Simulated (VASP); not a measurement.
Here is a VASP 6.6.1 calculation.

Contents of POSCAR:

```
Fe
1.0
    2.9816465685      0.0000000000      0.0000000000
    0.0000000000      2.9816465685      0.0000000000
    0.0000000000      0.0000000000      2.9816465685
Fe
1
Direct
    0.0000000000      0.0000000000      0.0000000000
```

File INCAR.step1:

```
  PREC = Accurate
  ENCUT = 660
  ISMEAR = 0
  SIGMA = 0.1
  LREAL = F
  LASPH = T
  NELM = 200
  ISPIN = 2
  MAGMOM = 3.64
  LMAXMIX = 4
  GGA = PE
  ALGO = Normal
  EDIFF = 1E-5
  LWAVE = T
  LCHARG = F
  GGA_COMPAT = F
  IBRION = 2
  ISIF = 3
  EDIFFG = -0.005
  NELMIN = 4
  NSW = 100
```

Contents of INCAR.step2:

```
  PREC = Accurate
  ENCUT = 660
  EDIFF = 1E-7
  ISMEAR = 0
  SIGMA = 0.1
  LREAL = F
  LASPH = T
  NELM = 200
  ALGO = Normal
  ISIF = 3
  LWAVE = F
  LCHARG = F
  ISPIN = 2
  MAGMOM = 3.64
  LORBIT = 11
  LMAXMIX = 4
  METAGGA = R2SCAN
  LMIXTAU = T
  IBRION = 2
  NSW = 80
  EDIFFG = -0.05
  ISTART = 1
  GGA_COMPAT = F
  NELMIN = 4
```

Contents of KPOINTS:

```
regular mesh
0
Gamma
  6 6 6
```

Potentials or basis: VASP PAW PBE potentials, release 64 (Fe).

The run is started by

```bash
$ cat potpaw_PBE.64/Fe/POTCAR > POTCAR
$ cp INCAR.step1 INCAR
$ mpirun -np 1 vasp_std > vasp.out
$ cp INCAR.step2 INCAR
$ mpirun -np 1 vasp_std > vasp.out
```

Question: Predict the relaxed cell.

Answer: a = 2.406 Å, b = 2.406 Å, c = 2.406 Å, α = 90.00°, β = 90.00°, γ = 90.00°.

Question: What does it give for the net moment?

Answer: 2.88 μB per cell.

Question: Estimate the site moments.

Answer: Fe +2.91 μB.

Question: Estimate the relaxed volume.

Answer: 13.92 Å³/atom.

Final structure:
```
CELL_PARAMETERS angstrom
2.40566 0.00000 0.00000
0.00000 2.40566 0.00000
0.00000 0.00000 2.40566
ATOMIC_POSITIONS crystal
Fe 0.00000 0.00000 0.00000
```

Caveat: the volume moved by over 15 % at a fixed basis, so the end points are rough; the PAW data sets were made with another functional, which shifts forces and pressure a little.

Run time: the r2SCAN cell relaxation behind this took 4.2 min on one MPI rank of Intel Xeon (Emerald Rapids). The host was shared, so the time is rough.
